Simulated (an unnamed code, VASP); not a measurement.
## Mo3As: VASP beside the unnamed code

INCAR

```
PREC = Accurate ; ENCUT = 600
EDIFF = 1E-6 ; ISMEAR = 0
SIGMA = 0.1 ; LREAL = False
LASPH = True ; NELM = 60
ALGO = Fast ; ISIF = 3
LWAVE = False ; LCHARG = False
GGA = PE ; IBRION = 2
NSW = 90 ; EDIFFG = -0.04
```

The input KPOINTS:

```
Automatic mesh
0
Gamma
  6 6 4
```

POSCAR

```
Mo3As
1.0
    5.4642637201      0.0000000000      0.0000000000
   -2.7321318601      4.7321911946      0.0000000000
    0.0000000000      0.0000000000      4.7524007674
Mo As
6 2
Direct
    0.8335846676      0.6671693351      0.2500000000
    0.1664153324      0.8335846676      0.7500000000
    0.6671693351      0.8335846676      0.7500000000
    0.3328306649      0.1664153324      0.2500000000
    0.8335846676      0.1664153324      0.2500000000
    0.1664153324      0.3328306649      0.7500000000
    0.3333333333      0.6666666667      0.2500000000
    0.6666666667      0.3333333333      0.7500000000
```

Input for the unnamed code:

```yaml
crystal:
  lattice:
    - [5.4642637201, 0.0, 0.0]
    - [-2.7321318601, 4.7321911946, 0.0]
    - [0.0, 0.0, 4.7524007674]
  atoms:
    - { symbol: Mo, position: [0.8335846676, 0.6671693351, 0.25] }
    - { symbol: Mo, position: [0.1664153324, 0.8335846676, 0.75] }
    - { symbol: Mo, position: [0.6671693351, 0.8335846676, 0.75] }
    - { symbol: Mo, position: [0.3328306649, 0.1664153324, 0.25] }
    - { symbol: Mo, position: [0.8335846676, 0.1664153324, 0.25] }
    - { symbol: Mo, position: [0.1664153324, 0.3328306649, 0.75] }
    - { symbol: As, position: [0.3333333333, 0.6666666667, 0.25] }
    - { symbol: As, position: [0.6666666667, 0.3333333333, 0.75] }
basis:
  ecutwfc: 420
kpoints:
  mp_grid: { grid: [6, 6, 4] }
hamiltonian:
  xc: pbe
scf:
  occupations: { method: gaussian, width: 0.1 }
  lower_state_search: "off"
output:
  forces: true
  stress: true
  eigenvalues: true
relax:
  adjacent_minimum: "off"
  f_tol: 0.04
  max_steps: 70
  cell: { stress_tol: 0.4 }
```

Change from the starting cell: species swapped into the MoRh3 type (P6_3/mmc, No. 194).

Alike in both runs: task relaxation of cell and atoms; functional PBE; k mesh 6 × 6 × 4; occupations gaussian, width 0.1 eV; no spin polarisation.

```csv
,VASP,unnamed code
version,VASP 6.6.1,unnamed code
potentials or method,"VASP PAW PBE potentials, release 64 (Mo_sv, As)","scalar-relativistic, plane waves, PAW"
plane-wave cutoff (eV),600,420
valence electrons in the cell,94,114
```

The unnamed code gave:

| Quantity | Value |
| --- | --- |
| gap on the k mesh at the Fermi level, each at its own relaxed structure (eV) | none |
| relaxed volume (Å³/atom) | 15.38 |
| relaxed length of the cell vector where the two differ most in proportion (Å) | 4.776 |

Q: Estimate VASP's values.

A: gap on the k mesh at the Fermi level, each at its own relaxed structure (eV): none; relaxed volume (Å³/atom): 15.40; relaxed length of the cell vector where the two differ most in proportion (Å): 4.781.

A gap of «none» marks a metal or a gap that the smearing closes. VASP's potentials hold 94 valence electrons a cell and the unnamed code's 114, so a difference there can come from the potentials and not from the codes.

Cost of the runs:

- unnamed code: 44 s of wall time on 1 thread of an Arm Neoverse V1, started by `dft run input.yaml --threads 1 --pin off --max-ram 2560MiB --backend cpu --events-out ev --progress --plain --runs-dir out`.

Each run was timed once on a shared host, so it is rough. The unnamed code's time covers its whole relaxation, of 4 steps. The unnamed code was a development build.
